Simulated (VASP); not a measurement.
# Ga32HO48 (a cell with a defect) in VASP: notebook, part 2 of 2

VASP 6.6.1. Earlier steps stand in the parts before.

**3. Single point, PBE, collinear spin**

File INCAR:

```
SYSTEM = Ga32HO48
  PREC = Accurate
  ENCUT = 520
  EDIFF = 1E-6
  ISMEAR = -1
  SIGMA = 0.01
  LREAL = Auto
  LASPH = .True.
  NELM = 150
  ALGO = Normal
  ISIF = 2
  LWAVE = .False.
  LCHARG = .False.
  ISPIN = 2
  MAGMOM = 0.01 0.01 0.01 0.01 0.01 0.01 0.01 0.01 0.01 0.01 0.01 0.01 0.01 0.01 0.01 0.01 0.01 0.01 0.01 0.01 0.01 0.01 0.01 0.01 0.01 0.01 0.01 0.01 0.01 0.01 0.01 0.01 0.01 0 0.01 0.01 0.01 0.01 0.01 0.01 0.01 0.01 0.01 0.01 0.01 0.01 0.01 0.01 0.01 0.01 0.01 0.01 0.01 0.01 0.01 0.01 0.01 0.01 0.01 0.01 0.01 0.01 0.01 0.01 0.01 0.01 0.01 0.01 0.01 0.01 0.01 0.01 0.01 0.01 0.01 0.01 0.01 0.01 0.01 0.01 0
  LORBIT = 11
  NUPDOWN = 1.0
  GGA = PE
  NBANDS = 402
  LUSENCCL = .False.
```

File KPOINTS:

```
Automatic mesh
0
Gamma
  1 1 1
  0 0 0
```

File POSCAR:

```
Ga32HO48
1.0
    5.0579508900      2.9202093400      9.0826160100
   -5.0579508900      2.9202093400      9.0826160100
    0.0000000000     -5.8404185800      9.0826160400
Ga O H
32 48 1
Direct
    0.4305122405      0.4248652897      0.4267025417
    0.3200215571      0.3201773514      0.3246296145
    0.0684356067      0.0686289656      0.0723404048
    0.1821355339      0.1883044352      0.1512186577
    0.4270115168      0.4276785854      0.9285510867
    0.3276811003      0.3251518152      0.8118967352
    0.0684235276      0.0718774955      0.5999743529
    0.1809151289      0.1831680176      0.6817069617
    0.4366926969      0.9212088682      0.4335555403
    0.3229044505      0.8178843455      0.3197113480
    0.0718118900      0.5691140692      0.0738494966
    0.1789305619      0.6740308613      0.1787303256
    0.4286732662      0.9269946329      0.9276193113
    0.3219606983      0.8195299818      0.8250748948
    0.0731356295      0.5731794328      0.5706608586
    0.1764516388      0.6801872534      0.6786042541
    0.9274142119      0.4246345180      0.4315145044
    0.8219040345      0.3237720726      0.3179518802
    0.5702243650      0.0717470064      0.0735457209
    0.6767325572      0.1757709909      0.1808991614
    0.9275702572      0.4300804526      0.9256520247
    0.8185692697      0.3214988048      0.8266384290
    0.5740148329      0.0694440975      0.5740939168
    0.6818788699      0.1760095849      0.6766079904
    0.9264473357      0.9275685408      0.4279598191
    0.8250987704      0.8175154623      0.3244297302
    0.5719997779      0.5703350721      0.0726279962
    0.6758020017      0.6781033290      0.1795136732
    0.9237637109      0.9218548351      0.9384946372
    0.8210255816      0.8220299409      0.8235752313
    0.5716935086      0.5704938133      0.5726406489
    0.6784688538      0.6756428082      0.6795947017
    0.3786052187      0.2236972298      0.0210187393
    0.1984789070      0.0461120658      0.3721032685
    0.0276043823      0.3721626902      0.2201521212
    0.1230443400      0.2758862747      0.4812290196
    0.4672791732      0.1220876049      0.2815672109
    0.2761767106      0.4696143341      0.1271206788
    0.3772187139      0.2218255484      0.5278408744
    0.2239534568      0.0245934745      0.8760634191
    0.0255909317      0.3771224191      0.7244469263
    0.1285413678      0.2776163620      0.9635180285
    0.4745758956      0.1237937234      0.7754172904
    0.2784308564      0.4763341223      0.6202197138
    0.3749291602      0.7214277795      0.0281275688
    0.2235802887      0.5254274266      0.3754192094
    0.0266760341      0.8719653801      0.2240021042
    0.1247653155      0.7796461303      0.4716586172
    0.4747993270      0.6226872793      0.2765183036
    0.2757887107      0.9737944993      0.1244446012
    0.3723453979      0.7297931153      0.5240093905
    0.2235180879      0.5260188502      0.8743819809
    0.0266571003      0.8742946305      0.7272329202
    0.1247641402      0.7739301901      0.9761573591
    0.4720863497      0.6240079513      0.7770398223
    0.2783092942      0.9717106490      0.6255275822
    0.8729802373      0.2225650649      0.0287891393
    0.7220991979      0.0246859417      0.3770493347
    0.5262335111      0.3728854425      0.2244490781
    0.6280044795      0.2756260087      0.4725064058
    0.9716922315      0.1253803370      0.2748603613
    0.7768737831      0.4738125171      0.1226997356
    0.8821808583      0.2170806877      0.5294611664
    0.7228376504      0.0255916556      0.8770248536
    0.5282548770      0.3742302499      0.7208677664
    0.6226067549      0.2748186806      0.9768252156
    0.9714912782      0.1203954306      0.7906987662
    0.7761886586      0.4697056512      0.6284907751
    0.8730897371      0.7220133395      0.0302166532
    0.7235204269      0.5247371603      0.3757714340
    0.5179674563      0.8776617356      0.2286725486
    0.6289416753      0.7710772982      0.4756029803
    0.9734162635      0.6205688281      0.2791632363
    0.7723912844      0.9701769137      0.1315802827
    0.8753640848      0.7219228955      0.5278211342
    0.7224487090      0.5258400385      0.8760491032
    0.5270134118      0.8729639831      0.7240089056
    0.6240863564      0.7770316927      0.9748362956
    0.9735270656      0.6267303019      0.7759013243
    0.7782236781      0.9722621378      0.6252930298
    0.0816067393      0.0938158337      0.3951346302
```

Potentials or basis: VASP PAW PBE potentials, release 64 (Ga_d, O, H).

Run with:

```console
$ cat potpaw_PBE.64/Ga_d/POTCAR potpaw_PBE.64/O/POTCAR potpaw_PBE.64/H/POTCAR > POTCAR
$ mpirun -np 1 vasp_gam > vasp.out
```

Wall time 6.7 min (1 × NVIDIA H100 80GB with 1 thread of Intel Xeon Platinum 8481C at 2.70GHz (Sapphire Rapids), shared host); peak memory 1.9 GiB.

It converged, with:

```yaml
Free_energy: -476.4616 eV
Pressure: 3.4 GPa
Largest_force: 0.844 eV/Å
Net_moment: 1.00 μB per cell
Valence_electrons_inside_the_program's_atomic_spheres: Ga 11.60, 11.59, 11.66, 11.61, 11.58, 11.57 (each value once); O 5.07, 5.13, 5.05, 5.06, 5.04 (each value once); H 0.73
```

Forces on the atoms (eV/Å):
```
Ga  -0.017  0.017  0.026
Ga   0.008  0.005 -0.005
Ga   0.015  0.020  0.031
Ga  -0.051  0.027  0.105
Ga   0.007  0.001  0.012
Ga  -0.005  0.000 -0.003
Ga  -0.026  0.056  0.033
Ga   0.004 -0.014  0.019
Ga   0.026 -0.013  0.012
Ga  -0.053  0.024  0.039
Ga  -0.018  0.029 -0.010
Ga  -0.002 -0.007  0.013
Ga  -0.005  0.000  0.022
Ga   0.002 -0.001 -0.016
Ga  -0.002 -0.008  0.001
Ga  -0.008  0.015  0.017
Ga   0.005  0.032 -0.006
Ga  -0.022 -0.008  0.004
Ga   0.001 -0.001 -0.006
Ga  -0.002  0.015  0.013
Ga   0.000 -0.007  0.023
Ga   0.002  0.021 -0.003
Ga  -0.009  0.005 -0.006
Ga  -0.004 -0.016  0.012
Ga   0.002 -0.018 -0.017
Ga  -0.003  0.008 -0.021
Ga  -0.006  0.000  0.000
Ga  -0.007  0.002  0.010
Ga  -0.007  0.025  0.000
Ga   0.002  0.000  0.000
Ga   0.017 -0.009 -0.013
Ga   0.007  0.001  0.009
O    0.015  0.020  0.034
O    0.114  0.022 -0.025
O   -0.050  0.009  0.021
O   -0.001  0.002  0.003
O   -0.001 -0.011 -0.025
O    0.002  0.006  0.000
O   -0.003  0.007  0.003
O   -0.002  0.004  0.014
O   -0.003 -0.003  0.009
O   -0.013 -0.007  0.013
O   -0.007  0.000  0.019
O   -0.002  0.001  0.008
O   -0.003  0.004  0.006
O    0.005 -0.003  0.012
O   -0.001  0.000  0.018
O   -0.004 -0.009  0.011
O   -0.016  0.003  0.009
O   -0.018  0.012  0.012
O    0.016 -0.010  0.020
O   -0.007  0.004  0.011
O   -0.015  0.051  0.021
O   -0.012  0.011 -0.001
O    0.000  0.009  0.012
O    0.003  0.021  0.016
O    0.012  0.010  0.037
O    0.000 -0.001 -0.009
O    0.001 -0.001  0.001
O   -0.006 -0.001  0.000
O   -0.008 -0.028  0.057
O   -0.005 -0.001  0.006
O    0.015  0.019 -0.026
O   -0.008  0.015  0.005
O    0.014  0.004  0.006
O    0.002  0.001  0.010
O    0.000  0.009  0.028
O    0.016  0.011 -0.013
O   -0.004  0.009  0.006
O    0.000  0.008  0.001
O    0.002  0.013  0.014
O    0.026  0.008  0.012
O    0.002  0.012  0.007
O    0.000  0.006  0.013
O    0.005  0.003  0.008
O    0.008  0.002  0.003
O   -0.004  0.001  0.007
O   -0.006  0.002  0.000
O    0.000  0.001  0.011
O    0.002 -0.004  0.009
H    0.093 -0.443 -0.712
```

Stress tensor (GPa, compression positive):
```
 3.16 -0.07  0.20
-0.07  4.00 -0.51
 0.20 -0.51  3.02
```

Caveat: the k points lie up to 0.75 Å⁻¹ apart; the total moment is fixed, so each spin has its own Fermi level and the state may be an excited one.

**4. Single point, PBE**

File INCAR:

```
SYSTEM = Ga32HO48
PREC = Accurate
ENCUT = 520
EDIFF = 1E-6
ISMEAR = -1
SIGMA = 0.01
LREAL = Auto
LASPH = .TRUE.
NELM = 60
ALGO = Normal
ISIF = 2
LWAVE = .FALSE.
LCHARG = .TRUE.
GGA = PE
LELF = .TRUE.
LVHAR = .TRUE.
NELECT = 704.0
NBANDS = 398
```

File KPOINTS:

```
Automatic mesh
0
Gamma
  1 1 1
  0.25 0.25 0.25
```

File POSCAR:

```
Ga32HO48
1.0
    5.0579508900      2.9202093400      9.0826160100
   -5.0579508900      2.9202093400      9.0826160100
    0.0000000000     -5.8404185800      9.0826160400
Ga O H
32 48 1
Direct
    0.4272318200      0.4230809000      0.4292166100
    0.3203351800      0.3201871600      0.3228830200
    0.0689728400      0.0717806100      0.0718434500
    0.1723970200      0.1867712000      0.1674403900
    0.4261282400      0.4286961600      0.9289007400
    0.3222954800      0.3255270400      0.8183397800
    0.0613485800      0.0828763300      0.5883064800
    0.1790840700      0.1804615600      0.6810413200
    0.4316096900      0.9204420600      0.4351562400
    0.3375593300      0.8076849900      0.3096469000
    0.0722467000      0.5724620000      0.0720691400
    0.1774701200      0.6769875400      0.1787249500
    0.4282758500      0.9283652700      0.9270337700
    0.3206160200      0.8218119100      0.8238281200
    0.0713969300      0.5705352400      0.5740120500
    0.1771163400      0.6818812500      0.6773840500
    0.9250441500      0.4302385700      0.4281658100
    0.8199737800      0.3225733700      0.3231221800
    0.5673961800      0.0719142700      0.0741257600
    0.6771516400      0.1767344000      0.1778239500
    0.9274102300      0.4300093300      0.9268798600
    0.8182742400      0.3235276600      0.8251972100
    0.5725856300      0.0711158400      0.5729568600
    0.6760560500      0.1783472600      0.6789578400
    0.9243766900      0.9283180200      0.4259791300
    0.8221800700      0.8212672100      0.3218826400
    0.5718838900      0.5695007200      0.0718961400
    0.6828046300      0.6756793300      0.1750103600
    0.9243189100      0.9261458900      0.9326627200
    0.8209258500      0.8243797900      0.8205848000
    0.5718216100      0.5704253300      0.5737219000
    0.6776788200      0.6781330100      0.6782722700
    0.3718282900      0.2239844900      0.0277847900
    0.1951117200      0.0389091000      0.3830722000
    0.0247150500      0.3768277800      0.2226804900
    0.1211774600      0.2796985600      0.4772764900
    0.4638459700      0.1205944400      0.2813373800
    0.2750171800      0.4727759700      0.1266219500
    0.3748542000      0.2226606400      0.5271139600
    0.2231355400      0.0263194400      0.8762255500
    0.0258219700      0.3755025800      0.7253816900
    0.1253468000      0.2779245200      0.9698281700
    0.4719588500      0.1263233000      0.7761787700
    0.2756297600      0.4776955400      0.6216986300
    0.3744152400      0.7227889100      0.0281956100
    0.2218384000      0.5289194900      0.3762512600
    0.0255525800      0.8750877500      0.2232191500
    0.1283154500      0.7922210000      0.4660290000
    0.4798404700      0.6151712400      0.2748982200
    0.2770006200      0.9734052500      0.1256145100
    0.3750607300      0.7269278900      0.5232639600
    0.2222102900      0.5284148800      0.8741071500
    0.0251767800      0.8788856800      0.7231638200
    0.1235071600      0.7771624100      0.9747418100
    0.4713859800      0.6255839800      0.7773204900
    0.2747844200      0.9744574000      0.6256361200
    0.8728775600      0.2236973900      0.0274728500
    0.7204055100      0.0260240300      0.3754474800
    0.5248027400      0.3719035100      0.2236983200
    0.6243683300      0.2762178800      0.4734754400
    0.9702979400      0.1266989400      0.2749865500
    0.7779255500      0.4730360300      0.1236987600
    0.8712422600      0.2258267700      0.5300328800
    0.7206180800      0.0271450100      0.8766795900
    0.5244893900      0.3756744700      0.7239967900
    0.6217944900      0.2760542000      0.9759788100
    0.9704063100      0.1246968800      0.7845835400
    0.7754047300      0.4733002500      0.6270217900
    0.8755553800      0.7237794000      0.0259862100
    0.7217995600      0.5276475200      0.3751014400
    0.5219888100      0.8731315500      0.2261546000
    0.6272517700      0.7737916800      0.4751999600
    0.9721257300      0.6252130000      0.2774476700
    0.7719558300      0.9727359800      0.1281709700
    0.8766967200      0.7235230300      0.5269701400
    0.7229482500      0.5270575700      0.8749430500
    0.5260415700      0.8749162400      0.7235957400
    0.6248193100      0.7768776300      0.9736210600
    0.9742132900      0.6280594000      0.7732795200
    0.7767411700      0.9739026700      0.6236312000
    0.1338895500     -0.0272800000      0.4228870700
```

Run with:

```console
$ cat potpaw_PBE.64/Ga_d/POTCAR potpaw_PBE.64/O/POTCAR potpaw_PBE.64/H/POTCAR > POTCAR
$ mpirun -np 1 vasp_std > vasp.out
```

Wall time 31 min (1 thread of Oxide Virtual Turin-like, shared host); peak memory 1.1 GiB.

It converged, with:

| Item | Value |
| --- | --- |
| Free energy | -483.7461 eV |
| Largest force | 0.107 eV/Å |

Forces in eV/Å, atoms in the order of the input:
```
Ga   0.003  0.006  0.014
Ga  -0.002 -0.003 -0.011
Ga  -0.001  0.006 -0.010
Ga   0.009 -0.002  0.021
Ga   0.000 -0.003  0.010
Ga   0.001 -0.004 -0.013
Ga   0.002  0.007  0.000
Ga  -0.002 -0.004  0.008
Ga  -0.026  0.005 -0.004
Ga  -0.003  0.001 -0.005
Ga   0.000  0.000 -0.012
Ga   0.002 -0.001  0.010
Ga   0.001  0.000  0.010
Ga  -0.002  0.000 -0.010
Ga  -0.008  0.010 -0.001
Ga  -0.001 -0.001  0.007
Ga   0.001  0.001  0.011
Ga  -0.003 -0.002 -0.010
Ga   0.000  0.001 -0.010
Ga  -0.004 -0.009  0.004
Ga   0.000 -0.001  0.012
Ga   0.002  0.002 -0.011
Ga  -0.002  0.000 -0.013
Ga  -0.002  0.000  0.010
Ga   0.000 -0.007  0.008
Ga   0.000 -0.004 -0.014
Ga   0.004  0.002 -0.011
Ga  -0.003 -0.003  0.012
Ga  -0.003  0.003  0.016
Ga   0.001  0.000 -0.011
Ga   0.006  0.000 -0.012
Ga   0.000  0.000  0.014
O   -0.007  0.022  0.004
O    0.036  0.057  0.067
O   -0.011 -0.027  0.004
O    0.011 -0.007  0.006
O    0.012  0.026  0.002
O   -0.021  0.004  0.001
O   -0.010  0.019 -0.002
O    0.011  0.002  0.001
O   -0.009 -0.020 -0.009
O    0.010 -0.013 -0.010
O    0.010  0.015 -0.002
O   -0.027  0.003  0.003
O   -0.015  0.021  0.001
O    0.022 -0.001 -0.001
O   -0.007 -0.016  0.002
O    0.016 -0.023 -0.003
O    0.021  0.009 -0.003
O   -0.020 -0.003  0.001
O   -0.020  0.019 -0.012
O    0.021  0.000  0.000
O   -0.005 -0.016 -0.004
O    0.012 -0.015 -0.001
O    0.011  0.022 -0.001
O   -0.014 -0.004 -0.002
O   -0.009  0.020  0.006
O    0.021  0.000 -0.002
O   -0.018 -0.017  0.002
O    0.015 -0.022  0.003
O    0.016  0.016  0.000
O   -0.021 -0.001 -0.001
O   -0.009  0.024 -0.005
O    0.023  0.001  0.000
O   -0.009 -0.019  0.006
O    0.010 -0.018 -0.001
O    0.012  0.009  0.013
O   -0.019  0.002 -0.003
O   -0.012  0.023 -0.001
O    0.018 -0.003  0.000
O   -0.018 -0.020  0.011
O    0.012 -0.012  0.000
O    0.012  0.023  0.000
O   -0.024  0.001 -0.002
O   -0.017  0.013 -0.001
O    0.020  0.002  0.000
O   -0.012 -0.022  0.001
O    0.012 -0.023 -0.003
O    0.011  0.018  0.001
O   -0.020  0.001  0.003
H    0.009 -0.071 -0.080
```

Levels at points of the mesh, in eV from the Fermi level:
```tsv
k point	band 349	band 350	band 351	band 352	band 353	band 354	band 355	band 356
(0.25, 0.25, 0.25)	-0.31	-0.29	-0.29	-0.28	2.71	4.53	5.60	5.65
```

Caveat: the k points lie up to 0.75 Å⁻¹ apart; the cell carries a net charge on a neutralising background, which shifts energy and pressure; the cell is charged against a uniform background, so pressure and absolute levels hang on convention.
